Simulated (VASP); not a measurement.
P:

```
CELL_PARAMETERS angstrom
1.65545 -5.15950 0.00000
1.65545 5.15950 0.00000
0.00000 0.00000 4.40334
ATOMIC_POSITIONS crystal
P 0.89573 0.10427 0.07750
P 0.60427 0.39573 0.57750
P 0.10427 0.89573 0.92250
P 0.39573 0.60427 0.42250
```

This cell differs from its parent crystal: z stretched by +2 %.

```yaml
Program: VASP 6.6.1
Task: relaxation of the atoms
Functional: PBE
Potentials_or_basis: VASP PAW PBE potentials, release 64 (P)
Cutoff: 520 eV
k_mesh: 15 × 15 × 11
Occupations: fermi-dirac, width 0.05 eV
Spin: no spin polarisation
```

At the start: pressure 0.6 GPa; volume 18.81 Å³/atom.

Question: How do energy, volume and symmetry change on relaxing?

Answer: Over 4 steps the energy falls by 2.9 meV/atom at a fixed cell; space group Cmce (No. 64, to 0.1 Å) before and after.

The path:
| step | energy change (eV) | largest force (eV/Å) | pressure (GPa) |
| --- | --- | --- | --- |
| 1 | 0.0000 | 0.3245 | 0.56 |
| 2 | -0.0109 | 0.0673 | 1.44 |
| 3 | -0.0110 | 0.0685 | 1.51 |
| 4 | -0.0116 | 0.0142 | 1.68 |

Final structure:
```yaml
crystal:
  lattice:
    - [1.65545, -5.15950, 0.00000]
    - [1.65545, 5.15950, 0.00000]
    - [0.00000, 0.00000, 4.40334]
  atoms:
    - { symbol: P, position: [0.89651, 0.10349, 0.08108] }
    - { symbol: P, position: [0.60349, 0.39651, 0.58108] }
    - { symbol: P, position: [0.10349, 0.89651, 0.91892] }
    - { symbol: P, position: [0.39651, 0.60349, 0.41892] }
```

Caveat: the cell differs from its parent crystal (z stretched by +2 %).

Timing: the PBE relaxation behind this (4 atoms in its input) took 5.7 min on 4 MPI ranks of Intel Xeon Platinum 8488C (Sapphire Rapids). Command: `mpirun -np 4 vasp_std > vasp.out`. The host was shared with other jobs, which can slow a run.
